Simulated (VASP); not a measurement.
## GaP: single point with PBE+D3(BJ)

GaP, a slab with vacuum:

```xyz
2
Lattice="4.1529 0.0000 0.0000 -2.0765 3.5966 0.0000 0.0000 0.0000 28.0000" Properties=species:S:1:pos:R:3 pbc="T T T"
Ga    0.0000    2.3977   14.1324
P     2.0765    1.1989   13.8676
```

This cell differs from its parent crystal: biaxial strain +0.070, then relaxed in part.

```yaml
Program: VASP 6.6.1
Task: single point
Functional: PBE
Dispersion: D3(BJ)
Potentials_or_basis: VASP PAW PBE potentials, release 64 (Ga_d, P)
Cutoff: 400 eV
k_mesh: 12 × 12 × 1
Occupations: gaussian, width 0.02 eV
Spin: no spin polarisation
```

| Item | Value |
| --- | --- |
| Band gap on the k mesh | 0.02 eV (least direct gap 0.87 eV) |
| Dispersion energy per atom | -0.110 eV |

Levels at points of the mesh, in eV from the valence-band top:
```csv
k point,band 6,band 7,band 8,band 9,band 10,band 11,band 12,band 13
"(0.00, 0.00, 0.00)",-10.51,-1.86,-0.85,-0.85,0.02,4.02,4.30,4.30
"(0.50, 0.00, 0.00)",-9.23,-5.93,-1.99,-0.32,1.58,2.46,6.72,7.01
```

Wall time 4.3 min on 1 thread of Intel(R) Xeon(R) Processor (Emerald Rapids) (shared host), peak memory 0.43 GiB.

Caveat: the cell differs from its parent crystal (biaxial strain +0.070, then relaxed in part); semilocal functionals underestimate gaps, and a narrow one can read as zero.
